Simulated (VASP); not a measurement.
Wanted: the native input for a VASP 6.6.1 run.

```
Task                   : single point
Functional             : PBE
Potentials or basis    : VASP PAW PBE potentials, release 64 (Er, Cl)
Cutoff                 : 690 eV
k mesh                 : 6 × 6 × 4
Occupations            : gaussian, width 0.1 eV
Spin                   : no spin polarisation
Dipole correction      : no
Second try             : not_converged
Further INCAR settings : ALGO = All; EDIFF = 1e-06; NBANDS = 22
```

The structure of ErCl lies in POSCAR:

```
ErCl
1.0
    3.3150929259      0.0000000000      0.0000000000
    0.0000000000      3.3150929259      0.0000000000
    0.0000000000      0.0000000000      4.0778194485
Er Cl
1 1
Direct
    0.5000000000      0.5000000000      0.5000000000
    0.0000000000      0.0000000000      0.0000000000
```

The cell was generated, and may not be a known phase.

These files were run (other wordings do the same):

INCAR

```
ALGO = All
EDIFF = 1E-6
ENCUT = 690
GGA = PE
GGA_COMPAT = False
ISEARCH = 1
ISIF = 2
ISMEAR = 0
KPAR = 4
LASPH = True
LCHARG = False
LMAXMIX = 6
LREAL = False
LWAVE = False
NBANDS = 22
NELM = 300
PREC = Accurate
SIGMA = 0.1
```

KPOINTS

```
k-points
0
Gamma
  6 6 4
```

Potentials or basis: VASP PAW PBE potentials, release 64 (Er, Cl).

The run is started by

```bash
$ cat potpaw_PBE.64/Er/POTCAR potpaw_PBE.64/Cl/POTCAR > POTCAR
$ mpirun -np 4 vasp_std > vasp.out
```

Results of the run:

| Item | Value |
| --- | --- |
| Pressure | 0.9 GPa |
| Band gap on the k mesh | zero (an odd number of electrons rules out a gap without spin polarisation) |

Caveat: the k points lie up to 0.39 Å⁻¹ apart, too coarse for converged energies and pressures of a metal; spin-orbit coupling is left out, which moves the levels of the heavy elements; an odd number of electrons without spin polarisation forces a metal; a magnetic or distorted state may lie lower; the run has no spin polarisation; semilocal functionals describe open f shells poorly, which spoils levels, moments and volumes.

Wall time 79 s on 4 MPI ranks on Intel(R) Xeon(R) Platinum 8488C (Sapphire Rapids) (shared host), peak memory 0.23 GiB a rank.
